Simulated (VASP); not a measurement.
Wanted: the native input for a VASP 6.6.1 run.

```
Task                   : single point
Functional             : PBE
Potentials or basis    : VASP PAW PBE potentials, release 64 (Cu, Zr_sv, Pt)
Cutoff                 : 590 eV
k mesh                 : 2 × 2 × 2, shifted
Occupations            : gaussian, width 0.1 eV
Spin                   : no spin polarisation
Dipole correction      : no
Second try             : not_converged
Further INCAR settings : ALGO = All; EDIFF = 1e-06; NBANDS = 106; ISYM = 0
```

The structure of Zr11Cu2Pt3 lies in POSCAR:

```
Zr11Cu2Pt3
1.0
    7.7856367177      0.0742577739      0.0737438603
    0.0742577739      6.4206316143      0.2679216248
    0.0737438603      0.2679216248      6.4216406174
Cu Zr Pt
2 11 3
Direct
    1.0520277711      0.5074500551      0.0064736674
    0.7834136351      0.7359583090      0.2350610309
    0.9988532169      0.0615945601      0.9404337049
    0.4994637736     -0.0186499242      1.0102483291
    0.2297512712      0.2219561509      0.2926314453
    0.4667342860      0.5084648837      1.0076767094
    0.5414128132     -0.0126697636      0.4863220936
    0.7789440382      0.2877634417      0.2105320310
   -0.0018113863      0.4416365683      0.5603144514
    0.2014928748      0.7626853175      0.2617499702
    0.4998630076      0.5112750527      0.4805210980
    0.2296878683      0.7931698642      0.7209286654
    0.7789604271      0.7118296707      0.7871974058
   -0.0580099768     -0.0162802647      0.4827968879
    0.2831787971      0.2609885238      0.7597439025
    0.7116007588      0.2527060346      0.7519380208
```

One way to write it, as run:

INCAR

```
ALGO = All
EDIFF = 1E-6
ENCUT = 590
GGA = PE
GGA_COMPAT = False
ISEARCH = 1
ISIF = 2
ISMEAR = 0
ISYM = 0
KPAR = 2
LASPH = True
LCHARG = False
LREAL = False
LWAVE = False
NBANDS = 106
NELM = 300
PREC = Accurate
SIGMA = 0.1
```

KPOINTS

```
Automatic mesh
0
Gamma
  2 2 2
  0.5 0.5 0.5
```

Potentials or basis: VASP PAW PBE potentials, release 64 (Cu, Zr_sv, Pt).

Launch:

```console
$ cat potpaw_PBE.64/Cu/POTCAR potpaw_PBE.64/Zr_sv/POTCAR potpaw_PBE.64/Pt/POTCAR > POTCAR
$ mpirun -np 4 vasp_std > vasp.out
```

Results of the run:

The pressure is 0.1 GPa. The largest force is 0.041 eV/Å and the band gap on the k mesh is zero (bands 92 and 93 overlap by 0.14 eV).

Caveat: the k points lie up to 0.49 Å⁻¹ apart; spin-orbit coupling is left out, which moves the levels of the heavy elements.

Wall time 2 min on 4 MPI ranks on Intel(R) Xeon(R) Platinum 8488C (Sapphire Rapids) (shared host), peak memory 0.44 GiB a rank.
